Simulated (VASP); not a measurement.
# Hf6C7 (an interface model) in VASP: single point with PBEsol+D3(BJ)

Aim: the single point of Hf6C7 (an interface model) with PBEsol+D3(BJ).

Program: VASP 6.6.1. These are calculated values, not measurements. Logs are shortened: lines on timing, memory, paths and dates and some standing lists are left out, and cuts for length are marked.

### 1 The cell of the first run

The cell holds layers of an interface, 26 atoms: a = 6.504 Å, b = 6.504 Å, c = 21.830 Å, α = 90.00°, β = 90.00°, γ = 120.00°.

### 2 Single point, PBEsol+D3(BJ)

INCAR reads:

```
SYSTEM = Hf6C7
PREC = Accurate
ENCUT = 520
EDIFF = 1E-6
ISMEAR = 1
SIGMA = 0.1
LREAL = .False.
LASPH = .True.
NELM = 120
ALGO = Normal
ISIF = 2
LWAVE = .False.
LCHARG = .False.
LDIPOL = .True.
IDIPOL = 3
DIPOL = 0.5 0.5 0.543
GGA = PS
IVDW = 12
NBANDS = 107
GGA_COMPAT = .False.
NELMDL = -8
```

KPOINTS reads:

```
regular mesh
0
Gamma
  4 4 1
  0 0 0
```

POSCAR reads:

```
Hf6C7
1.0
    6.1459256270      2.1290110891      0.0000000000
   -4.9167405016      4.2580221782      0.0000000000
    0.0000000000      0.0000000000     21.8302564866
Hf C
12 14
Direct
    0.3333333333      0.1666666667      0.3206558752
    0.3333333333      0.6666666667      0.3206558752
    0.8333333333      0.1666666667      0.3206558752
    0.8333333333      0.6666666667      0.3206558752
    0.1621753732      0.3317049437      0.4268749872
    0.1666666667      0.8333333333      0.4243370623
    0.6682950563      0.3304704294      0.4268749872
    0.6695295706      0.8378246268      0.4268749872
    0.3309535486      0.1617089006      0.5386768020
    0.3307553520      0.6690464514      0.5386768020
    0.8333333333      0.1666666667      0.5452684531
    0.8382910994      0.6692446480      0.5386768020
    0.1666666667      0.8333333333      0.6374430454
    0.3098346201      0.2606546211      0.6433420524
    0.4508200010      0.6901653799      0.6433420524
    0.5959985503      0.1205432855      0.6407559338
    0.7393453789      0.5491799990      0.6433420524
    0.8794567145      0.9754552648      0.6407559338
    0.0245447352      0.4040014497      0.6407559338
    0.2157820241      0.6429695254      0.6435484464
    0.3570304746      0.0728124987      0.6435484464
    0.5000000000      0.5000000000      0.6373048316
    0.6421567792      0.9291202197      0.6407516951
    0.7869634406      0.3578432208      0.6407516951
    0.9271875013      0.7842179759      0.6435484464
    0.0708797803      0.2130365594      0.6407516951
```

Potentials or basis: VASP PAW PBE potentials, release 64 (Hf_pv, C).

On the command line:

```sh
cat potpaw_PBE.64/Hf_pv/POTCAR potpaw_PBE.64/C/POTCAR > POTCAR
mpirun -np 1 vasp_std > vasp.out
```

OUTCAR:

```text
SYSTEM = Hf6C7
   PREC = Accurate
   ENCUT = 520
   EDIFF = 1E-6
   ISMEAR = 1
   LREAL = .False.
   LASPH = .True.
   NELM = 120
   ISIF = 2
   GGA = PS
   IVDW = 12
   NELMDL = -8
 IVDW          = 12

 ion  position               nearest neighbor table
   1  0.333  0.167  0.321-   6 2.94   7 2.99   5 2.99   4 3.25   4 3.25   2 3.25   2 3.25   3 3.25
                             3 3.25
   2  0.333  0.667  0.321-   6 2.94   5 2.99   8 2.99   3 3.25   3 3.25   1 3.25   1 3.25   4 3.25
                             4 3.25
   3  0.833  0.167  0.321-   7 2.97   5 2.97   8 2.97   2 3.25   2 3.25   4 3.25   4 3.25   1 3.25
                             1 3.25
   4  0.833  0.667  0.321-   6 2.94   8 2.99   7 2.99   1 3.25   1 3.25   3 3.25   3 3.25   2 3.25
                             2 3.25
   5  0.162  0.332  0.427-   3 2.97   2 2.99   1 2.99  10 3.09   9 3.10  11 3.18   8 3.21   7 3.21
                             6 3.25   6 3.26   8 3.30   7 3.30
   6  0.167  0.833  0.424-   2 2.94   1 2.94   4 2.94  10 3.11   9 3.11  12 3.11   7 3.25   5 3.25
                             8 3.25   7 3.26   5 3.26   8 3.26
   7  0.668  0.330  0.427-   3 2.97   1 2.99   4 2.99   9 3.09  12 3.10  11 3.18   8 3.21   5 3.21
                             6 3.25   6 3.26   8 3.30   5 3.30
   8  0.670  0.838  0.427-   3 2.97   4 2.99   2 2.99  12 3.09  10 3.10  11 3.18   5 3.21   7 3.21
                             6 3.25   6 3.26   5 3.30   7 3.30
   9  0.331  0.162  0.539-  21 2.39  14 2.40  13 2.84  22 2.88  16 2.91  26 2.92   7 3.09   5 3.10
                             6 3.11  12 3.20  10 3.20  11 3.25  11 3.26  12 3.30  10 3.30
  10  0.331  0.669  0.539-  20 2.39  15 2.40  13 2.84  22 2.88  19 2.91  23 2.92   5 3.09   8 3.10
                             6 3.11   9 3.20  12 3.20  11 3.25  11 3.26   9 3.30  12 3.30
  11  0.833  0.167  0.545-  16 2.52  19 2.52  18 2.52  24 2.52  23 2.52  26 2.52   7 3.18   5 3.18
                             8 3.18   9 3.25  10 3.25  12 3.25  12 3.26  10 3.26   9 3.26
  12  0.838  0.669  0.539-  25 2.39  17 2.40  13 2.84  22 2.88  18 2.91  24 2.92   8 3.09   7 3.10
                             6 3.11   9 3.20  10 3.20  11 3.25  11 3.26   9 3.30  10 3.30
  13  0.167  0.833  0.637-  20 1.43  21 1.43  25 1.43  10 2.84   9 2.84  12 2.84
  14  0.310  0.261  0.643-  21 1.40  26 1.43  22 1.43   9 2.40
  15  0.451  0.690  0.643-  20 1.40  23 1.43  22 1.43  10 2.40
  16  0.596  0.121  0.641-  24 1.42  23 1.42  21 1.43  11 2.52   9 2.91
  17  0.739  0.549  0.643-  25 1.40  24 1.43  22 1.43  12 2.40
  18  0.879  0.975  0.641-  23 1.42  26 1.42  25 1.43  11 2.52  12 2.91
  19  0.025  0.404  0.641-  26 1.42  24 1.42  20 1.43  11 2.52  10 2.91
  20  0.216  0.643  0.644-  15 1.40  19 1.43  13 1.43  10 2.39
  21  0.357  0.073  0.644-  14 1.40  16 1.43  13 1.43   9 2.39
  22  0.500  0.500  0.637-  14 1.43  17 1.43  15 1.43   9 2.88  12 2.88  10 2.88
  23  0.642  0.929  0.641-  18 1.42  16 1.42  15 1.43  11 2.52  10 2.92
  24  0.787  0.358  0.641-  16 1.42  19 1.42  17 1.43  11 2.52  12 2.92
  25  0.927  0.784  0.644-  17 1.40  18 1.43  13 1.43  12 2.39
  26  0.071  0.213  0.641-  19 1.42  18 1.42  14 1.43  11 2.52   9 2.92

  LATTYP: Found a hexagonal cell.
 ALAT       =     6.5042363141
 C/A-ratio  =     3.3563135520

  Lattice vectors:

 A1 = (   6.1459256270,   2.1290110891,   0.0000000000)
 A2 = (  -4.9167405016,   4.2580221782,   0.0000000000)
 A3 = (   0.0000000000,   0.0000000000,  21.8302564866)

Analysis of symmetry for initial positions (statically):
=====================================================================
 Subroutine PRICEL returns:
 Original cell was already a primitive cell.

 Routine SETGRP: Setting up the symmetry group for a
 hexagonal supercell.

 Subroutine GETGRP returns: Found  3 space group operations
 (whereof  1 operations were pure point group operations)
 out of a pool of 24 trial point group operations.

The static configuration has the point symmetry C_1 .
 The point group associated with its full space group is C_3 .

Analysis of symmetry for dynamics (positions and initial velocities):
=====================================================================
 Subroutine PRICEL returns:
 Original cell was already a primitive cell.

 Routine SETGRP: Setting up the symmetry group for a
 hexagonal supercell.

 Subroutine GETGRP returns: Found  3 space group operations
 (whereof  1 operations were pure point group operations)
 out of a pool of 24 trial point group operations.

The dynamic configuration has the point symmetry C_1 .
 The point group associated with its full space group is C_3 .

 Subroutine INISYM returns: Found  3 space group operations
 (whereof  1 operations are pure point group operations),
 and found     1 'primitive' translations

----------------------------------------------------------------------------------------

                                     Primitive cell

  volume of cell :     799.8013
[... 85 lines left out ...]
     0.000000000  0.000000000  0.000000000

 Subroutine IBZKPT returns following result:
 ===========================================

 Found      4 irreducible k-points:

 Following reciprocal coordinates:
            Coordinates               Weight
  0.000000  0.000000  0.000000      1.000000
  0.250000  0.000000  0.000000      6.000000
  0.500000  0.000000  0.000000      3.000000
  0.250000  0.250000  0.000000      6.000000
   k-points           NKPTS =      4   k-points in BZ     NKDIM =      4   number of bands    NBANDS=    107
   number of dos      NEDOS =    301   number of ions     NIONS =     26
   total plane-waves  NPLWV = 373248
   dimension x,y,z NGX =    48 NGY =   48 NGZ =  162
   dimension x,y,z NGXF=    96 NGYF=   96 NGZF=  324
   ions per type =              12  14
   NGX,Y,Z   is equivalent  to a cutoff of  12.27, 12.27, 12.34 a.u.
   NGXF,Y,Z  is equivalent  to a cutoff of  24.54, 24.54, 24.67 a.u.
 SYSTEM =  Hf6C7
   PREC   = accura    normal or accurate (medium, high low for compatibility)
   ISTART =      0    job   : 0-new  1-cont  2-samecut
   ICHARG =      2    charge: 1-file 2-atom 10-const
   ISPIN  =      1    spin polarized calculation?
   LNONCOLLINEAR =      F non collinear calculations
   LSORBIT =      F    spin-orbit coupling
   LASPH  =      T    aspherical Exc in radial PAW
   ENCUT  =  520.0 eV  38.22 Ry    6.18 a.u.  12.09 12.09 40.59*2*pi/ulx,y,z
   NELM   =    120;   NELMIN=  2; NELMDL= -8     # of ELM steps
   EDIFF  = 0.1E-05   stopping-criterion for ELM
   LREAL  =      F    real-space projection
   EDIFFG = 0.1E-04   stopping-criterion for IOM
   NSW    =      0    number of steps for IOM
   IBRION =     -1    ionic relax: 0-MD 1-quasi-New 2-CG
   NFREE  =      0    steps in history (QN), initial steepest desc. (CG)
   ISIF   =      2    stress and relaxation
   ISYM   =      2    0-nonsym 1-usesym 2-fastsym
   POTIM  = 0.5000    time-step for ionic-motion
   TEBEG  =    0.0;   TEEND  =   0.0 temperature during run
   PSTRESS=    0.0 pullay stress
   NELECT =     176.0000    total number of electrons
   NUPDOWN=      -1.0000    fix difference up-down
   EMIN   =  10.00;   EMAX   =-10.00  energy-range for DOS
   EFERMI =   0.00;   METHOD = LEGACY
   ISMEAR =     1;   SIGMA  =   0.10  broadening in eV -4-tet -1-fermi 0-gaus
   EFERMI_NEDOS =   21; number of points for ismear=-14 and -15
   IALGO  =     38    algorithm
   IMIX   =      4    mixing-type and parameters
     AMIX     =   0.40;   BMIX     =  1.00
     AMIX_MAG =   1.60;   BMIX_MAG =  1.00
  volume/ion in A,a.u.               =      30.76       207.59
  Fermi-wavevector in a.u.,A,eV,Ry     =   0.988367  1.867743 13.291121  0.976870
  Thomas-Fermi vector in A             =   2.119889
   LORBIT       =      0    0 simple, 1 ext, 2 COOP (PROOUT), +10 PAW based schemes
   GGA     = PS    functional components
   LHFCALC =     F    Hartree Fock is set to
   AEXX    =    0.0000 exact exchange contribution
   IVDW    =    12    specifies the selected vdW correction
   LEPSILON=     F    determine dielectric tensor
   LRPA    =     F    only Hartree local field effects (RPA)
 non-spin polarized calculation
 Methfessel and Paxton  Order N= 1 SIGMA  =   0.10
  energy-cutoff  :      520.00
  volume of cell :      799.80
 maximum number of plane-waves:     21544
   NGX = 25   NGY = 25   NGZ = 81

 dipolmoment           0.000000      0.000000      1.895213 electrons x Angstroem

 number of electron     175.9999992 magnetization

 dipolmoment           0.000000      0.000000     -0.145894 electrons x Angstroem

 Free energy of the ion-electron system (eV)
  ---------------------------------------------------
  ext. energy  EPLUGINS =         0.00000000
  ---------------------------------------------------
  free energy    TOTEN  =      -255.35041835 eV

  energy without entropy =     -255.36113496  energy(sigma->0) =     -255.35399055

 E-fermi :   0.4564     XC(G=0):  -5.8923

 val. band max:        0.4253070145   @ k =   0.5000   0.0000   0.0000
 cond. band min:       0.4740666687   @ k =   0.2500   0.0000   0.0000
 fundamental gap:      0.0487596542
 Fermi energy:         0.4563961713

 k-point     1 :       0.0000    0.0000    0.0000
  band No.  band energies     occupation
      1     -30.6474      2.00000
      2     -30.5675      2.00000
      3     -30.5621      2.00000
      4     -30.5621      2.00000
      5     -30.5261      2.00000
      6     -30.5256      2.00000
[... 401 lines left out ...]
     99       1.6459     -0.00000
    100       1.8581     -0.00000
 [bands above 100 left out]

------------------------ aborting loop because EDIFF is reached ----------------------------------------

 vacuum level on the upper side and lower side of the slab       (xc-potential included)        -0.642        -0.054

 Edisp (eV)   -5.59062

 E8    (eV) :    -3.9973

  FORCE on cell =-STRESS in cart. coord.  units (eV):
  Direction    XX          YY          ZZ          XY          YZ          ZX
  --------------------------------------------------------------------------------------
  -------------------------------------------------------------------------------------
  Total      -7.09644    -7.09644    -1.25318     0.00000     0.00000     0.00000
  in kB     -14.21573   -14.21573    -2.51039     0.00000     0.00000     0.00000
  external pressure =      -10.31 kB  Pullay stress =        0.00 kB

 VOLUME and BASIS-vectors are now :
 -----------------------------------------------------------------------------
  energy-cutoff  :      520.00
  volume of cell :      799.80
      direct lattice vectors                 reciprocal lattice vectors
     6.145925627  2.129011089  0.000000000     0.116221015  0.134200469  0.000000000
    -4.916740502  4.258022178  0.000000000    -0.058110507  0.167750586  0.000000000
     0.000000000  0.000000000 21.830256487     0.000000000  0.000000000  0.045807982

 POSITION                                       TOTAL-FORCE (eV/Angst)
 -----------------------------------------------------------------------------------
      1.22919      1.41934      7.00000        -0.014725      0.049039      0.031075
     -1.22919      3.54835      7.00000         0.049831     -0.011767      0.031075
      4.30215      2.48385      7.00000        -0.000000      0.000000      0.067011
      1.84378      4.61286      7.00000        -0.035107     -0.037271      0.031075
     -0.63419      1.75768      9.31879        -0.006244     -0.004837     -0.021752
     -3.07296      3.90319      9.26339        -0.000000      0.000000     -0.032401
[... 18 lines left out ...]
      1.84263      5.31321     14.04883        -0.007659      0.008022     -0.007900
     -0.61182      1.05802     13.98777         0.006436      0.001443     -0.019191
 -----------------------------------------------------------------------------------
    total drift:                               -0.000002      0.000001      0.000824

  FREE ENERGIE OF THE ION-ELECTRON SYSTEM (eV)
  ---------------------------------------------------
  free  energy   TOTEN  =      -260.9410335495 eV

  energy  without entropy=     -260.9517501522  energy(sigma->0) =     -260.94460575

 vacuum level on the upper side and lower side of the slab         3.862         4.466
```

It took 48 min on 1 thread of Oxide Virtual Turin-like, shared host; peak memory 0.84 GiB.

What came out:

| Item | Value |
| --- | --- |
| Free energy | -260.9410 eV |
| Largest force | 0.067 eV/Å |
| Band gap on the k mesh | zero (bands 88 and 89 overlap by 0.86 eV) |
| Dispersion energy per atom | -0.215 eV |

Forces in eV/Å, atoms in the order of the input:
```
Hf  -0.015  0.049  0.031
Hf   0.050 -0.012  0.031
Hf   0.000  0.000  0.067
Hf  -0.035 -0.037  0.031
Hf  -0.006 -0.005 -0.022
Hf   0.000  0.000 -0.032
Hf   0.007 -0.003 -0.022
Hf  -0.001  0.008 -0.022
Hf   0.001 -0.029  0.041
Hf  -0.026  0.013  0.041
Hf   0.000  0.000  0.053
Hf   0.024  0.016  0.041
C    0.000  0.000 -0.022
C   -0.006 -0.009 -0.003
C   -0.005  0.009 -0.003
C    0.003 -0.006 -0.028
C    0.010 -0.001 -0.003
C    0.004  0.005 -0.028
C   -0.006  0.001 -0.028
C   -0.003 -0.011 -0.008
C    0.011  0.003 -0.008
C    0.000  0.000 -0.043
C   -0.002 -0.006 -0.019
C   -0.004  0.005 -0.019
C   -0.008  0.008 -0.008
C    0.006  0.001 -0.019
```

Levels at points of the mesh, in eV from the Fermi level:
```csv
k point,band 83,band 84,band 85,band 86,band 87,band 88,band 89,band 90,band 91,band 92
"(0.00, 0.00, 0.00)",-0.08,0.23,0.30,0.30,0.65,0.67,0.67,0.72,0.79,0.79
"(0.50, 0.00, 0.00)",-0.74,-0.70,-0.67,-0.53,-0.40,-0.28,-0.19,-0.14,-0.03,0.25
```

Caveat: the PAW data sets were made with another functional, which shifts forces and pressure a little; spin-orbit coupling is left out, which moves the levels of the heavy elements.

The gap in the log of VASP goes by the Fermi energy; the results here count the filled bands.